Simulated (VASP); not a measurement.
# CdC2 (I4/mmm) in VASP: further runs

Runs on CdC2. Level: PBEsol. Tasks: relaxation of cell and atoms.

Program: VASP 6.6.1. These are calculated values, not measurements. Logs are shortened: lines on timing, memory, paths and dates and some standing lists are left out, and cuts for length are marked.

## Step 1: The cell of the first run

Symmetry: I4/mmm, No. 139, tetragonal system. Conventional cell: a = 4.191 Å, b = 4.191 Å, c = 5.428 Å, α = 90.00°, β = 90.00°, γ = 90.00°. Within 2.8 Å of Cd (site symmetry 4/mmm) lie 2 C at 2.09 Å. Within 1.7 Å of C (site symmetry 4mm) lie 1 C at 1.24 Å.

## Step 2: Relaxation of cell and atoms, PBEsol, target pressure 3 GPa, at which the enthalpy is minimised

INCAR

```
SYSTEM = CdC2
ALGO = Normal
EDIFF = 1E-6
EDIFFG = -0.001
ENCUT = 600
GGA = PS
IBRION = 2
ISIF = 3
ISMEAR = 0
LASPH = .TRUE.
LCHARG = .FALSE.
LREAL = .FALSE.
LWAVE = .FALSE.
NELM = 80
NSW = 80
PREC = Accurate
PSTRESS = 30.0
SIGMA = 0.01
```

KPOINTS

```
k-points
0
G
  8 8 8
  0 0 0
```

POSCAR

```
CdC2
1.0
   -2.0953502933      2.0953502933      2.7139940149
    2.0953502933     -2.0953502933      2.7139940149
    2.0953502933      2.0953502933     -2.7139940149
Cd C
1 2
Direct
    0.0000000000      0.0000000000      0.0000000000
    0.6146182108      0.6146182108      0.0000000000
    0.3853817892      0.3853817892      0.0000000000
```

Potentials or basis: VASP PAW PBE potentials, release 64 (Cd, C).

Command:

```console
cat potpaw_PBE.64/Cd/POTCAR potpaw_PBE.64/C/POTCAR > POTCAR
mpirun -np 1 vasp_std > vasp.out
```

OUTCAR:

```text
SYSTEM = CdC2
   EDIFF = 1E-6
   EDIFFG = -0.001
   ENCUT = 600
   GGA = PS
   IBRION = 2
   ISIF = 3
   ISMEAR = 0
   LASPH = .TRUE.
   LREAL = .FALSE.
   NELM = 80
   NSW = 80
   PREC = Accurate
   PSTRESS = 30.0

 ion  position               nearest neighbor table
   1  0.000  0.000  0.000-   2 2.09   3 2.09
   2  0.615  0.615  0.000-   3 1.24   1 2.09
   3  0.385  0.385  0.000-   2 1.24   1 2.09

  LATTYP: Found a body centered tetragonal cell.
 ALAT       =     4.1907005866
 C/A-ratio  =     1.2952459661

  Lattice vectors:

 A1 = (  -2.0953502933,   2.0953502933,   2.7139940149)
 A2 = (   2.0953502933,  -2.0953502933,   2.7139940149)
 A3 = (   2.0953502933,   2.0953502933,  -2.7139940149)

Analysis of symmetry for initial positions (statically):
=====================================================================
 Subroutine PRICEL returns:
 Original cell was already a primitive cell.

 Routine SETGRP: Setting up the symmetry group for a
 body centered tetragonal supercell.

 Subroutine GETGRP returns: Found 16 space group operations
 (whereof 16 operations were pure point group operations)
 out of a pool of 16 trial point group operations.

The static configuration has the point symmetry D_4h.

Analysis of symmetry for dynamics (positions and initial velocities):
=====================================================================
 Subroutine PRICEL returns:
 Original cell was already a primitive cell.

 Routine SETGRP: Setting up the symmetry group for a
 body centered tetragonal supercell.

 Subroutine GETGRP returns: Found 16 space group operations
 (whereof 16 operations were pure point group operations)
 out of a pool of 16 trial point group operations.

The dynamic configuration has the point symmetry D_4h.

 Subroutine INISYM returns: Found 16 space group operations
 (whereof 16 operations are pure point group operations),
 and found     1 'primitive' translations

----------------------------------------------------------------------------------------

                                     Primitive cell

  volume of cell :      47.6631

  direct lattice vectors                    reciprocal lattice vectors
    -2.095350293  2.095350293  2.713994015     0.000000000  0.238623586  0.184230325
     2.095350293 -2.095350293  2.713994015     0.238623586  0.000000000  0.184230325
     2.095350293  2.095350293 -2.713994015     0.238623586  0.238623586  0.000000000

  length of vectors
     4.018301783  4.018301783  4.018301783     0.301466463  0.301466463  0.337464711

  position of ions in fractional coordinates (direct lattice)
     0.000000000  0.000000000  0.000000000
     0.614618211  0.614618211  0.000000000
     0.385381789  0.385381789  0.000000000

  ion indices of the primitive-cell ions
   primitive index   ion index
                 1           1
[... 81 lines left out ...]
   ISYM   =      2    0-nonsym 1-usesym 2-fastsym
   POTIM  = 0.5000    time-step for ionic-motion
   TEBEG  =    0.0;   TEEND  =   0.0 temperature during run
   PSTRESS=   30.0 pullay stress
   NELECT =      20.0000    total number of electrons
   NUPDOWN=      -1.0000    fix difference up-down
   EMIN   =  10.00;   EMAX   =-10.00  energy-range for DOS
   EFERMI =   0.00;   METHOD = LEGACY
   ISMEAR =     0;   SIGMA  =   0.01  broadening in eV -4-tet -1-fermi 0-gaus
   EFERMI_NEDOS =   21; number of points for ismear=-14 and -15
   IALGO  =     38    algorithm
   IMIX   =      4    mixing-type and parameters
     AMIX     =   0.40;   BMIX     =  1.00
     AMIX_MAG =   1.60;   BMIX_MAG =  1.00
  volume/ion in A,a.u.               =      15.89       107.22
  Fermi-wavevector in a.u.,A,eV,Ry     =   1.225625  2.316095 20.438066  1.502155
  Thomas-Fermi vector in A             =   2.360656
   LORBIT       =      0    0 simple, 1 ext, 2 COOP (PROOUT), +10 PAW based schemes
   GGA     = PS    functional components
   LHFCALC =     F    Hartree Fock is set to
   AEXX    =    0.0000 exact exchange contribution
   IVDW    =     0    specifies the selected vdW correction
   LEPSILON=     F    determine dielectric tensor
   LRPA    =     F    only Hartree local field effects (RPA)
 conjugate gradient relaxation of ions
 non-spin polarized calculation
 Gauss-broadening in eV      SIGMA  =   0.01
  energy-cutoff  :      600.00
  volume of cell :       47.66
 maximum number of plane-waves:      1612
   NGX = 15   NGY = 15   NGZ = 15

--------------------------------------- Ionic step        1  -------------------------------------------

 number of electron      19.9999998 magnetization

 Free energy of the ion-electron system (eV)
  ---------------------------------------------------
  ext. energy  EPLUGINS =         0.00000000
  ---------------------------------------------------
  free energy    TOTEN  =       -17.12098440 eV

  energy without entropy =      -17.12098440  energy(sigma->0) =      -17.12098440

 E-fermi :   0.4068     XC(G=0):  -9.9753

 val. band max:        0.3503082123   @ k =  -0.2500   0.2500   0.2500
 cond. band min:       3.7360052623   @ k =   0.5000   0.0000   0.0000
 fundamental gap:      3.3856970500
 Fermi energy:         0.4067965081

 k-point     1 :       0.0000    0.0000    0.0000
  band No.  band energies     occupation
      1     -12.8055      2.00000
      2      -7.5697      2.00000
      3      -6.7711      2.00000
      4      -6.7711      2.00000
      5      -6.5783      2.00000
      6      -6.5671      2.00000
      7      -3.4626      2.00000
      8      -3.1838      2.00000
      9      -0.6461      2.00000
     10      -0.6461      2.00000
     11       5.4376      0.00000
     12       5.4376      0.00000
     13       7.3165      0.00000
     14       9.7800      0.00000
[... 503 lines left out ...]
  energy  without entropy=      -17.0984636900  energy(sigma->0) =      -17.09846369

  enthalpy is  TOTEN    =       -16.2503537654 eV   P V=        0.8481099245

[... ionic steps 4 to 39 ...]

--------------------------------------- Ionic step       40  -------------------------------------------

 number of electron      20.0000006 magnetization

------------------------ aborting loop because EDIFF is reached ----------------------------------------
[... 73 lines left out ...]
--------------------------------------- Ionic step       42  -------------------------------------------

 number of electron      20.0000006 magnetization

 Free energy of the ion-electron system (eV)
  ---------------------------------------------------
  ext. energy  EPLUGINS =         0.00000000
  ---------------------------------------------------
  free energy    TOTEN  =       -17.09031496 eV

  energy without entropy =      -17.09031496  energy(sigma->0) =      -17.09031496

 E-fermi :   1.3928     XC(G=0): -10.4748

 val. band max:        1.2826755382   @ k =  -0.2500   0.2500   0.2500
 cond. band min:       4.5288875625   @ k =   0.5000   0.5000   0.0000
 fundamental gap:      3.2462120243
 Fermi energy:         1.3927790291

 k-point     1 :       0.0000    0.0000    0.0000
  band No.  band energies     occupation
      1     -12.5004      2.00000
      2      -6.9053      2.00000
      3      -6.1178      2.00000
      4      -6.1178      2.00000
      5      -5.9403      2.00000
      6      -5.9139      2.00000
      7      -2.8995      2.00000
      8      -2.3167      2.00000
      9      -0.1230      2.00000
     10      -0.1230      2.00000
     11       5.9436      0.00000
     12       5.9436      0.00000
     13       8.1453      0.00000
     14      11.2571      0.00000
[... 425 lines left out ...]
  energy  without entropy=      -17.0903149647  energy(sigma->0) =      -17.09031496

  enthalpy is  TOTEN    =       -16.2745207142 eV   P V=        0.8157942505

 reached required accuracy - stopping structural energy minimisation
```

It took 8.9 min on 1 thread of Oxide Virtual Turin-like, shared host; peak memory 0.19 GiB.

Results:

| Quantity | Value |
| --- | --- |
| Free energy | -17.0903 eV |
| Relaxed volume | 14.52 Å³/atom |
| Relaxed cell | a = 3.932 Å, b = 3.932 Å, c = 3.932 Å, α = 119.05°, β = 119.05°, γ = 91.66° |
| Space group after relaxing (to 0.05 Å) | I4/mmm (No. 139) |
| Energy change on relaxing (the enthalpy is what falls) | +10.2 meV/atom |
| Ionic steps | 42 |
| Pressure after relaxing | 3.0 GPa |
| Band gap on the k mesh | 3.25 eV, indirect (least direct gap 3.78 eV) |

Step by step:
```tsv
step	energy change (eV)	largest force (eV/Å)	pressure (GPa)	volume (Å³)
1	0.0000	0.0195	0.59	47.66
3	0.0225	0.3775	4.37	45.29
5	0.0281	0.7469	3.43	44.55
7	0.0392	0.1028	3.49	43.15
9	0.0349	0.0342	3.52	43.36
11	0.0307	0.0101	3.11	43.56
13	0.0301	0.0024	2.99	43.60
15	0.0302	0.0003	3.02	43.59
17	0.0307	0.0145	2.99	43.57
19	0.0309	0.0200	3.00	43.56
21	0.0308	0.0166	3.00	43.56
23	0.0311	0.0138	3.03	43.55
25	0.0309	0.0025	3.04	43.56
27	0.0309	0.0063	3.02	43.56
29	0.0309	0.0047	3.01	43.56
31	0.0308	0.0006	3.01	43.56
33	0.0307	0.0018	3.03	43.57
35	0.0306	0.0074	2.99	43.57
37	0.0307	0.0039	3.00	43.57
39	0.0307	0.0035	3.00	43.57
41	0.0307	0.0020	3.00	43.57
42	0.0307	0.0006	3.00	43.57
```

Final structure:
```yaml
crystal:
  lattice:
    - [-1.99395, 1.99395, 2.73955]
    - [1.99395, -1.99395, 2.73955]
    - [1.99395, 1.99395, -2.73955]
  atoms:
    - { symbol: Cd, position: [0.00000, 0.00000, 0.00000] }
    - { symbol: C, position: [0.61385, 0.61385, 0.00000] }
    - { symbol: C, position: [0.38615, 0.38615, 0.00000] }
```

Caveat: the cell is relaxed towards a set pressure, so the enthalpy falls and the energy may rise; the PAW data sets were made with another functional, which shifts forces and pressure a little.

## Step 3: Relaxation of cell and atoms, PBEsol, target pressure 22 GPa, at which the enthalpy is minimised

INCAR

```
SYSTEM = CdC2
ALGO = Normal
EDIFF = 1E-7
EDIFFG = -0.001
ENCUT = 600
GGA = PS
IBRION = 2
ISIF = 3
ISMEAR = 0
LASPH = .TRUE.
LCHARG = .FALSE.
LREAL = .FALSE.
LWAVE = .FALSE.
NELM = 100
NSW = 80
PREC = Accurate
PSTRESS = 220.0
SIGMA = 0.01
```

KPOINTS is that of step 2.

POSCAR is that of step 2.

Potentials or basis: VASP PAW PBE potentials, release 64 (Cd, C).

Command:

```console
cat potpaw_PBE.64/Cd/POTCAR potpaw_PBE.64/C/POTCAR > POTCAR
mpirun -np 1 vasp_std > vasp.out
```

Run time: 28 min. Hardware: 1 thread of Oxide Virtual Turin-like, shared host; peak memory 0.2 GiB.

The run converged. Its results:

| Property | Result |
| --- | --- |
| Free energy | -16.5384 eV |
| Relaxed volume | 11.70 Å³/atom |
| Relaxed cell | a = 3.744 Å, b = 3.744 Å, c = 3.744 Å, α = 123.27°, β = 123.27°, γ = 84.43° |
| Space group after relaxing (to 0.05 Å) | I4/mmm (No. 139) |
| Energy change on relaxing (the enthalpy is what falls) | +194.2 meV/atom |
| Ionic steps | 42 |
| Pressure after relaxing | 22.0 GPa |
| Band gap on the k mesh | 1.92 eV, indirect (least direct gap 2.84 eV) |

The path:
```tsv
step	energy change (eV)	largest force (eV/Å)	pressure (GPa)	volume (Å³)
1	0.0000	0.0205	0.57	47.66
3	0.3922	3.8784	22.07	41.12
5	0.5473	2.4036	23.31	38.30
7	0.6880	1.0693	26.43	34.56
9	0.6048	1.0068	25.35	35.01
11	0.5099	0.5920	19.03	35.67
13	0.5514	0.0303	21.68	35.33
15	0.5498	0.0906	21.40	35.34
17	0.5580	0.0137	21.21	35.28
19	0.5834	0.0367	21.86	35.09
21	0.5838	0.0045	21.95	35.08
23	0.5853	0.0117	22.04	35.07
25	0.5851	0.0107	22.03	35.07
27	0.5852	0.0062	22.02	35.07
29	0.5846	0.0043	22.07	35.08
31	0.5837	0.0043	22.04	35.08
33	0.5830	0.0008	22.01	35.09
35	0.5827	0.0029	22.01	35.09
37	0.5828	0.0017	22.00	35.09
39	0.5829	0.0009	22.01	35.09
41	0.5827	0.0024	22.00	35.09
42	0.5826	0.0010	22.00	35.09
```

Final structure:
```cif
data_structure
_symmetry_space_group_name_H-M 'P 1'
_symmetry_Int_Tables_number 1
_cell_length_a 3.7439
_cell_length_b 3.7439
_cell_length_c 3.7439
_cell_angle_alpha 123.268
_cell_angle_beta 123.268
_cell_angle_gamma 84.427
_cell_volume 35.09
loop_
_atom_site_label
_atom_site_type_symbol
_atom_site_fract_x
_atom_site_fract_y
_atom_site_fract_z
_atom_site_occupancy
Cd1 Cd 0.00000 0.00000 0.00000 1
C1 C 0.61264 0.61264 0.00000 1
C2 C 0.38736 0.38736 0.00000 1
```

Levels at points of the mesh, in eV from the valence-band top:
```csv
k point,band 7,band 8,band 9,band 10,band 11,band 12,band 13,band 14
"(0.00, 0.00, 0.00)",-4.92,-3.72,-2.52,-2.52,3.78,3.78,6.96,9.34
"(0.50, 0.00, 0.00)",-6.36,-4.04,-1.66,-1.57,3.08,3.68,6.11,6.60
"(0.50, 0.50, 0.00)",-6.36,-5.71,-3.76,-3.25,1.92,5.76,6.42,9.39
"(0.50, 0.50, 0.50)",-7.75,-4.22,-4.22,-1.38,2.55,6.42,6.42,7.15
```

Caveat: the cell is relaxed towards a set pressure, so the enthalpy falls and the energy may rise; the volume moved by over 15 % at a fixed basis, so the end points are rough; the PAW data sets were made with another functional, which shifts forces and pressure a little.
